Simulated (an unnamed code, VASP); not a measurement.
# Two plane-wave programs on Ir

Contents of POSCAR:

```
Ir
1.0
    0.0000000000      1.9351952037      1.9351952037
    1.9351952037      0.0000000000      1.9351952037
    1.9351952037      1.9351952037      0.0000000000
Ir
1
Direct
    0.0000000000      0.0000000000      0.0000000000
```

Contents of INCAR.step1:

```
SYSTEM = Ir
PREC     = Accurate       ! precision mode
ENCUT    = 400            ! plane-wave cutoff, eV
EDIFF    = 1E-5           ! SCF threshold, eV
ISMEAR   = -1             ! smearing method
SIGMA    = 0.05           ! smearing width, eV
LREAL    = .FALSE.        ! projectors in reciprocal space
LASPH    = .TRUE.         ! aspherical terms in the spheres
NELM     = 120            ! most SCF steps
ALGO     = Normal         ! electronic algorithm
ISIF     = 2              ! what is computed and relaxed
LWAVE    = .TRUE.         ! write WAVECAR
LCHARG   = .FALSE.        ! write CHGCAR
GGA      = PE             ! functional
NBANDS   = 10             ! bands
GGA_COMPAT= .FALSE.
```

The input INCAR.step2:

```
SYSTEM = Ir
PREC     = Accurate       ! precision mode
ENCUT    = 400            ! plane-wave cutoff, eV
EDIFF    = 1E-6           ! SCF threshold, eV
ISMEAR   = -1             ! smearing method
SIGMA    = 0.05           ! smearing width, eV
LREAL    = .FALSE.        ! projectors in reciprocal space
LASPH    = .TRUE.         ! aspherical terms in the spheres
NELM     = 120            ! most SCF steps
ALGO     = Normal         ! electronic algorithm
ISIF     = 2              ! what is computed and relaxed
LWAVE    = .FALSE.        ! write WAVECAR
LCHARG   = .FALSE.        ! write CHGCAR
GGA      = B3             ! functional
LHFCALC  = .TRUE.         ! exact exchange
AEXX     = 0.2            ! exact-exchange fraction
AGGAX    = 0.72         
AGGAC    = 0.81         
ALDAC    = 0.19         
PRECFOCK = Normal       
ISTART   = 1            
NBANDS   = 10             ! bands
GGA_COMPAT= .FALSE.
```

KPOINTS

```
regular mesh
0
G
  10 10 10
  0 0 0
```

Input for the unnamed code:

```yaml
crystal:
  lattice:
    - [0.0, 1.9351952037, 1.9351952037]
    - [1.9351952037, 0.0, 1.9351952037]
    - [1.9351952037, 1.9351952037, 0.0]
  atoms:
    - { symbol: Ir, position: [0.0, 0.0, 0.0] }
basis:
  ecutwfc: 420
  xc_grid: 2
hamiltonian:
  xc: b3lyp
  pseudopotentials: { kind: paw, paw: { folder: soft_1 } }
kpoints:
  mp_grid: { grid: [10, 10, 10] }
scf:
  occupations: { method: fermi_dirac, width: 0.05 }
  max_iter: 150
output:
  forces: true
  stress: true
checkpoint:
  write: "../b3lyp.run"
  compress: false
  write_wavefunctions: false
  write_every: 100000
```

Alike in both runs: task single point; functional B3LYP; k mesh 10 × 10 × 10; occupations fermi-dirac, width 0.05 eV; no spin polarisation.

|  | VASP | unnamed code |
| --- | --- | --- |
| version | VASP 6.6.1 | unnamed code |
| potentials or method | VASP PAW PBE potentials, release 64 (Ir) | plane-wave PAW DFT |
| plane-wave cutoff (eV) | 400 | 420 |
| valence electrons in the cell | 9 | 17 |

|  | VASP | unnamed code | unnamed code less VASP |
| --- | --- | --- | --- |
| pressure (GPa) | 7.7 | 3.9 | -3.83 |

VASP's potentials were made for PBE, not for B3LYP. The functional is the same, so the differences come from potentials, cutoffs and numerics. VASP's potentials hold 9 valence electrons a cell and the unnamed code's 17, so a difference there can come from the potentials and not from the codes. The unnamed code's warnings: filled band counts differ across k points, stress exchange threshold loose, stress scf threshold loose.

Spin-orbit coupling is off throughout.

How long it took:

|  | unnamed code | VASP |
| --- | --- | --- |
| wall time | 19 s | not given |
| run on | 2 threads | 1 core |
| processor | AMD EPYC 7R13 (Zen 3) | Intel Xeon 8259CL |
| GPUs | 1 NVIDIA H100 GPU | none |
| launch command | not recorded | `mpirun -np 1 vasp_std > vasp.out` |

Each time is that of a single run on a shared host, so it is rough. A time includes anything else that the run computed. The unnamed code was a development build.
